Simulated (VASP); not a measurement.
# GaN in VASP: single point with PBE+D3(BJ)

Aim: the single point of GaN with PBE+D3(BJ).

All numbers are computed with VASP 6.6.1; they aren't measurements. Logs are shortened: lines on timing, memory, paths and dates and some standing lists are left out, and cuts for length are marked.

### 1 The cell of the first run

The cell holds a slab with vacuum, 2 atoms: a = 3.259 Å, b = 3.259 Å, c = 21.320 Å, α = 90.00°, β = 90.00°, γ = 120.00°.

### 2 Single point, PBE+D3(BJ)

INCAR

```
PREC = Accurate ; ENCUT = 520
EDIFF = 1E-6 ; ISMEAR = 0
SIGMA = 0.04 ; LREAL = False
LASPH = True ; NELM = 120
ALGO = Normal ; ISIF = 2
LWAVE = False ; LCHARG = True
LDIPOL = True ; IDIPOL = 3
DIPOL = 0.5 0.5 0.642 ; GGA = PE
IVDW = 12 ; LELF = True
LVHAR = True ; LVACPOTAV = True
NBANDS = 16 ; GGA_COMPAT = False
NELMDL = -8
```

KPOINTS

```
regular mesh
0
Gamma
  12 12 1
```

POSCAR

```
GaN
1.0
    3.2591232311      0.0000000000      0.0000000000
   -1.6295616155      2.8224835122      0.0000000000
    0.0000000000      0.0000000000     21.3200000000
Ga N
1 1
Direct
    0.3333333333      0.6666666667      0.6410925099
    0.0000000000      0.0000000000      0.6432772516
```

Potentials or basis: VASP PAW PBE potentials, release 64 (Ga_d, N).

The run is started by

```sh
> cat potpaw_PBE.64/Ga_d/POTCAR potpaw_PBE.64/N/POTCAR > POTCAR
> mpirun -np 1 vasp_std > vasp.out
```

OUTCAR:

```text
PREC = Accurate
   ENCUT = 520
   EDIFF = 1E-6
   ISMEAR = 0
   LREAL = False
   LASPH = True
   NELM = 120
   ISIF = 2
   GGA = PE
   IVDW = 12
   NELMDL = -8
 IVDW          = 12

 ion  position               nearest neighbor table
   1  0.333  0.667  0.641-   2 1.88   2 1.88   2 1.88
   2  0.000  0.000  0.643-   1 1.88   1 1.88   1 1.88

  LATTYP: Found a hexagonal cell.
 ALAT       =     3.2591232311
 C/A-ratio  =     6.5416366575

  Lattice vectors:

 A1 = (   3.2591232311,   0.0000000000,   0.0000000000)
 A2 = (  -1.6295616155,   2.8224835122,   0.0000000000)
 A3 = (   0.0000000000,   0.0000000000,  21.3200000000)

Analysis of symmetry for initial positions (statically):
=====================================================================
 Subroutine PRICEL returns:
 Original cell was already a primitive cell.

 Routine SETGRP: Setting up the symmetry group for a
 hexagonal supercell.

 Subroutine GETGRP returns: Found  6 space group operations
 (whereof  6 operations were pure point group operations)
 out of a pool of 24 trial point group operations.

The static configuration has the point symmetry C_3v.

Analysis of symmetry for dynamics (positions and initial velocities):
=====================================================================
 Subroutine PRICEL returns:
 Original cell was already a primitive cell.

 Routine SETGRP: Setting up the symmetry group for a
 hexagonal supercell.

 Subroutine GETGRP returns: Found  6 space group operations
 (whereof  6 operations were pure point group operations)
 out of a pool of 24 trial point group operations.

The dynamic configuration has the point symmetry C_3v.

 Subroutine INISYM returns: Found  6 space group operations
 (whereof  6 operations are pure point group operations),
 and found     1 'primitive' translations

----------------------------------------------------------------------------------------

                                     Primitive cell

  volume of cell :     196.1189

  direct lattice vectors                    reciprocal lattice vectors
     3.259123231  0.000000000  0.000000000     0.306830988  0.177148953  0.000000000
    -1.629561615  2.822483512  0.000000000     0.000000000  0.354297907  0.000000000
     0.000000000  0.000000000 21.320000000     0.000000000  0.000000000  0.046904315

  length of vectors
     3.259123231  3.259123231 21.320000000     0.354297907  0.354297907  0.046904315

  position of ions in fractional coordinates (direct lattice)
     0.333333333  0.666666667  0.641092510
     0.000000000  0.000000000  0.643277252

  ion indices of the primitive-cell ions
   primitive index   ion index
                 1           1
                 2           2

----------------------------------------------------------------------------------------

 KPOINTS: regular mesh

Automatic generation of k-mesh.
 Grid dimensions read from file:
 generate k-points for:   12   12    1

 Generating k-lattice:

  Cartesian coordinates                     Fractional coordinates (reciprocal lattice)
     0.025569249  0.014762413  0.000000000     0.083333333  0.000000000  0.000000000
     0.000000000  0.029524826  0.000000000     0.000000000  0.083333333  0.000000000
     0.000000000  0.000000000  0.046904315     0.000000000  0.000000000  1.000000000

  Length of vectors
     0.029524826  0.029524826  0.046904315

  Shift w.r.t. Gamma in fractional coordinates (k-lattice)
     0.000000000  0.000000000  0.000000000

 Subroutine IBZKPT returns following result:
 ===========================================

 Found     19 irreducible k-points:

 Following reciprocal coordinates:
            Coordinates               Weight
  0.000000  0.000000  0.000000      1.000000
  0.083333  0.000000  0.000000      6.000000
  0.166667  0.000000  0.000000      6.000000
  0.250000  0.000000  0.000000      6.000000
  0.333333  0.000000  0.000000      6.000000
  0.416667  0.000000  0.000000      6.000000
[... 11 lines left out ...]
  0.333333  0.250000  0.000000     12.000000
  0.333333  0.333333  0.000000      2.000000
   k-points           NKPTS =     19   k-points in BZ     NKDIM =     19   number of bands    NBANDS=     16
   number of dos      NEDOS =    301   number of ions     NIONS =      2
   total plane-waves  NPLWV =  92160
   dimension x,y,z NGX =    24 NGY =   24 NGZ =  160
   dimension x,y,z NGXF=    48 NGYF=   48 NGZF=  320
   ions per type =               1   1
   NGX,Y,Z   is equivalent  to a cutoff of  12.24, 12.24, 12.48 a.u.
   NGXF,Y,Z  is equivalent  to a cutoff of  24.48, 24.48, 24.95 a.u.
 SYSTEM =  unknown system
   PREC   = accura    normal or accurate (medium, high low for compatibility)
   ISTART =      0    job   : 0-new  1-cont  2-samecut
   ICHARG =      2    charge: 1-file 2-atom 10-const
   ISPIN  =      1    spin polarized calculation?
   LNONCOLLINEAR =      F non collinear calculations
   LSORBIT =      F    spin-orbit coupling
   LASPH  =      T    aspherical Exc in radial PAW
   ENCUT  =  520.0 eV  38.22 Ry    6.18 a.u.   6.06  6.06 39.64*2*pi/ulx,y,z
   NELM   =    120;   NELMIN=  2; NELMDL= -8     # of ELM steps
   EDIFF  = 0.1E-05   stopping-criterion for ELM
   LREAL  =      F    real-space projection
   EDIFFG = 0.1E-04   stopping-criterion for IOM
   NSW    =      0    number of steps for IOM
   IBRION =     -1    ionic relax: 0-MD 1-quasi-New 2-CG
   NFREE  =      0    steps in history (QN), initial steepest desc. (CG)
   ISIF   =      2    stress and relaxation
   ISYM   =      2    0-nonsym 1-usesym 2-fastsym
   POTIM  = 0.5000    time-step for ionic-motion
   TEBEG  =    0.0;   TEEND  =   0.0 temperature during run
   PSTRESS=    0.0 pullay stress
   NELECT =      18.0000    total number of electrons
   NUPDOWN=      -1.0000    fix difference up-down
   EMIN   =  10.00;   EMAX   =-10.00  energy-range for DOS
   EFERMI =   0.00;   METHOD = LEGACY
   ISMEAR =     0;   SIGMA  =   0.04  broadening in eV -4-tet -1-fermi 0-gaus
   EFERMI_NEDOS =   21; number of points for ismear=-14 and -15
   IALGO  =     38    algorithm
   IMIX   =      4    mixing-type and parameters
     AMIX     =   0.40;   BMIX     =  1.00
     AMIX_MAG =   1.60;   BMIX_MAG =  1.00
  volume/ion in A,a.u.               =      98.06       661.74
  Fermi-wavevector in a.u.,A,eV,Ry     =   0.738458  1.395483  7.419534  0.545320
  Thomas-Fermi vector in A             =   1.832385
   LORBIT       =      0    0 simple, 1 ext, 2 COOP (PROOUT), +10 PAW based schemes
   GGA     = PE    functional components
   LHFCALC =     F    Hartree Fock is set to
   AEXX    =    0.0000 exact exchange contribution
   IVDW    =    12    specifies the selected vdW correction
   LEPSILON=     F    determine dielectric tensor
   LRPA    =     F    only Hartree local field effects (RPA)
 non-spin polarized calculation
 Gauss-broadening in eV      SIGMA  =   0.04
  energy-cutoff  :      520.00
  volume of cell :      196.12
 maximum number of plane-waves:      5358
   NGX = 13   NGY = 13   NGZ = 79

 dipolmoment           0.000000      0.000000     -0.000000 electrons x Angstroem

 number of electron      18.0000002 magnetization

 dipolmoment           0.000000      0.000000      0.013405 electrons x Angstroem

 Free energy of the ion-electron system (eV)
  ---------------------------------------------------
  ext. energy  EPLUGINS =         0.00000000
  ---------------------------------------------------
  free energy    TOTEN  =       -11.42764485 eV

  energy without entropy =      -11.42764485  energy(sigma->0) =      -11.42764485

 E-fermi :  -3.9061     XC(G=0):  -2.0506

 val. band max:       -4.1106258289   @ k =   0.3333   0.3333   0.0000
 cond. band min:      -2.2267063765   @ k =   0.0000   0.0000   0.0000
 fundamental gap:      1.8839194524
 Fermi energy:        -3.9061466048

 k-point     1 :       0.0000    0.0000    0.0000
  band No.  band energies     occupation
      1     -19.2093      2.00000
      2     -17.5317      2.00000
      3     -17.5317      2.00000
      4     -17.3490      2.00000
      5     -17.3490      2.00000
      6     -16.6458      2.00000
[... 8 lines left out ...]
     15       2.8903      0.00000
     16       3.2603      0.00000

 k-point     2 :       0.0833    0.0000    0.0000
  band No.  band energies     occupation
      1     -19.1625      2.00000
      2     -17.5371      2.00000
      3     -17.5148      2.00000
      4     -17.3561      2.00000
      5     -17.3500      2.00000
      6     -16.6054      2.00000
[... 8 lines left out ...]
     15       3.0350      0.00000
     16       3.3232      0.00000

 k-point     3 :       0.1667    0.0000    0.0000
  band No.  band energies     occupation
      1     -19.0395      2.00000
      2     -17.5460      2.00000
      3     -17.4681      2.00000
      4     -17.3754      2.00000
      5     -17.3526      2.00000
      6     -16.4798      2.00000
[... 8 lines left out ...]
     15       3.4372      0.00000
     16       3.5151      0.00000

 k-point     4 :       0.2500    0.0000    0.0000
  band No.  band energies     occupation
      1     -18.8873      2.00000
      2     -17.5447      2.00000
      3     -17.4037      2.00000
      4     -17.4011      2.00000
      5     -17.3553      2.00000
      6     -16.2581      2.00000
[... 8 lines left out ...]
     15       3.8506      0.00000
     16       3.9563      0.00000
[... 229 lines left out ...]
 k-point    17 :       0.2500    0.2500    0.0000
  band No.  band energies     occupation
      1     -18.6361      2.00000
      2     -17.5481      2.00000
      3     -17.4353      2.00000
      4     -17.3823      2.00000
      5     -17.2837      2.00000
      6     -15.4688      2.00000
[... 8 lines left out ...]
     15       5.2610      0.00000
     16       5.5207      0.00000

 k-point    18 :       0.3333    0.2500    0.0000
  band No.  band energies     occupation
      1     -18.5975      2.00000
      2     -17.5448      2.00000
      3     -17.4385      2.00000
      4     -17.3894      2.00000
      5     -17.2724      2.00000
      6     -15.2433      2.00000
[... 8 lines left out ...]
     15       6.2037      0.00000
     16       6.2572      0.00000

 k-point    19 :       0.3333    0.3333    0.0000
  band No.  band energies     occupation
      1     -18.5804      2.00000
      2     -17.5489      2.00000
      3     -17.4363      2.00000
      4     -17.3954      2.00000
      5     -17.2717      2.00000
      6     -15.1520      2.00000
[... 8 lines left out ...]
     15       6.8802      0.00000
     16       7.1243      0.00000

------------------------ aborting loop because EDIFF is reached ----------------------------------------

 Edisp (eV)   -0.17106

 E8    (eV) :    -0.0727

  FORCE on cell =-STRESS in cart. coord.  units (eV):
  Direction    XX          YY          ZZ          XY          YZ          ZX
  --------------------------------------------------------------------------------------
  -------------------------------------------------------------------------------------
  Total      -1.72376    -1.72376    -0.02053    -0.00000     0.00000    -0.00000
  in kB     -14.08212   -14.08212    -0.16772    -0.00000     0.00000    -0.00000
  external pressure =       -9.44 kB  Pullay stress =        0.00 kB

 VOLUME and BASIS-vectors are now :
 -----------------------------------------------------------------------------
  energy-cutoff  :      520.00
  volume of cell :      196.12
      direct lattice vectors                 reciprocal lattice vectors
     3.259123231  0.000000000  0.000000000     0.306830988  0.177148953  0.000000000
    -1.629561615  2.822483512  0.000000000     0.000000000  0.354297907  0.000000000
     0.000000000  0.000000000 21.320000000     0.000000000  0.000000000  0.046904315

 POSITION                                       TOTAL-FORCE (eV/Angst)
 -----------------------------------------------------------------------------------
     -0.00000      1.88166     13.66809        -0.000000      0.000000      0.172366
      0.00000      0.00000     13.71467         0.000000     -0.000000     -0.172366
 -----------------------------------------------------------------------------------
    total drift:                               -0.000003      0.000003     -0.000895

  FREE ENERGIE OF THE ION-ELECTRON SYSTEM (eV)
  ---------------------------------------------------
  free  energy   TOTEN  =       -11.5987025413 eV

  energy  without entropy=      -11.5987025413  energy(sigma->0) =      -11.59870254

 vacuum level on the upper side and lower side of the slab         1.338         1.074
```

It took 1.8 min on 1 thread of AMD EPYC 7R43 (Zen 3), shared host; peak memory 0.27 GiB.

Results:

```yaml
Free_energy: -11.5987 eV
Largest_force: 0.172 eV/Å
Band_gap_on_the_k_mesh: 1.88 eV (least direct gap 2.29 eV)
Dispersion_energy_per_atom: -0.086 eV
```

Forces on the atoms (eV/Å):
```
Ga   0.000  0.000  0.172
N    0.000  0.000 -0.172
```

Levels at points of the mesh, in eV from the valence-band top:
| k point | band 6 | band 7 | band 8 | band 9 | band 10 | band 11 | band 12 | band 13 |
| --- | --- | --- | --- | --- | --- | --- | --- | --- |
| (0.00, 0.00, 0.00) | -12.54 | -2.44 | -0.41 | -0.41 | 1.88 | 4.73 | 5.12 | 5.56 |
| (0.50, 0.00, 0.00) | -11.37 | -5.99 | -2.07 | -0.32 | 4.60 | 4.96 | 8.09 | 9.05 |
